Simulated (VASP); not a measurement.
A run of VASP 6.6.1:

POSCAR

```
LiNbO3
1.0
   -5.1379596508      0.0000000000      0.0000000000
   -2.5689798254     -4.4496035812      0.0000000000
   -3.8537266361     -2.2249501107      9.2546231399
Li Nb O
4 4 12
Direct
    0.2547324534      0.2547324534      0.6254933937
    0.8380824534      0.8380824534      0.1254933937
    0.0464074534      0.0464074534      0.3754933937
    0.4630574534      0.4630574534      0.8754933937
    0.4661563413      0.4661563413      0.2026738058
    0.8828063413      0.8828063413      0.7026738058
    0.0911313413      0.0911313413      0.9526738058
    0.6744813413      0.6744813413      0.4526738058
    0.1342990538      0.4920116600      0.7972792668
    0.7176490538      0.0753616600      0.2972792668
   -0.1198093419      0.1342990538      0.7972792668
    0.4635406581      0.7176490538      0.2972792668
    0.4920116600     -0.1198093419      0.7972792668
    0.0753616600      0.4635406581      0.2972792668
    0.5093240538      0.2552156581      0.0472792668
   -0.0740259462      0.6718656581      0.5472792668
    0.2552156581      0.8670366600      0.0472792668
    0.6718656581      0.2836866600      0.5472792668
    0.8670366600      0.5093240538      0.0472792668
    0.2836866600     -0.0740259462      0.5472792668
```

INCAR.step1

```
ALGO = Normal
EDIFF = 1E-4
ENCUT = 520
GGA = PE
ISMEAR = 0
LASPH = T
LCHARG = F
LREAL = Auto
LWAVE = T
NBANDS = 84
NELM = 80
PREC = Accurate
SIGMA = 0.05
```

INCAR.step2

```
ALGO = Normal
EDIFF = 1E-6
ENCUT = 520
ISIF = 2
ISMEAR = 0
ISTART = 1
LASPH = T
LCHARG = F
LMIXTAU = T
LREAL = Auto
LWAVE = F
METAGGA = R2SCAN
NBANDS = 84
NELM = 80
PREC = Accurate
SIGMA = 0.05
```

File KPOINTS:

```
k-points
0
Gamma
  5 5 3
```

Potentials or basis: VASP PAW PBE potentials, release 64 (Li_sv, Nb_sv, O).

Launch:

```sh
$ cat potpaw_PBE.64/Li_sv/POTCAR potpaw_PBE.64/Nb_sv/POTCAR potpaw_PBE.64/O/POTCAR > POTCAR
$ cp INCAR.step1 INCAR
$ mpirun -np 1 vasp_std > vasp.out
$ cp INCAR.step2 INCAR
$ mpirun -np 1 vasp_std > vasp.out
```

Hardware: 1 thread of Oxide Virtual Turin-like Processor, with other jobs on the host.

Question: How long does it take, and how much memory?

Answer: Run time: 110 min on 1 thread of Oxide Virtual Turin-like Processor, on a shared host, peak memory 0.6 GiB. Counts: k points 38.
